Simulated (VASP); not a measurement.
Here is a VASP 6.6.1 calculation.

INCAR

```
  PREC = Accurate
  ENCUT = 520
  EDIFF = 1E-8
  ISMEAR = -1
  SIGMA = 0.03
  LREAL = False
  LASPH = True
  NELM = 80
  ALGO = Normal
  ISIF = 2
  LWAVE = False
  LCHARG = False
  LEFG = True
  NBANDS = 17
```

File KPOINTS:

```
regular mesh
0
Gamma
  13 13 13
```

The input POSCAR:

```
ZrOs
1.0
    3.2630000000      0.0163150000      0.0163150000
    0.0163150000      3.2630000000      0.0163150000
    0.0163150000      0.0163150000      3.2630000000
Zr Os
1 1
Direct
    0.5000000000      0.5000000000      0.5000000000
    0.0000000000      0.0000000000      0.0000000000
```

Potentials or basis: VASP PAW LDA potentials, release 64 (Zr_sv, Os).

The run is started by

```console
$ cat potpaw_LDA.64/Zr_sv/POTCAR potpaw_LDA.64/Os/POTCAR > POTCAR
$ mpirun -np 1 vasp_std > vasp.out
```

(1) Predict the band gap on the k mesh.

(2) Predict the pressure.

Answers

(1) zero (bands 10 and 11 overlap by 1.03 eV).

(2) -7.1 GPa.

Caveat: the cell differs from its parent crystal (equal xy, yz and zx shear strains of +1 %); the cell stands under tension; without QUAD_EFG the Cq values of the log hold for a quadrupole moment of 1 mb, not for the nuclei; spin-orbit coupling is left out, which moves the levels of the heavy elements.

The VASP run behind this (2 atoms in its input) needed 53 s (wall time) on one MPI rank of Intel Xeon 8481C. The host was shared with other jobs.
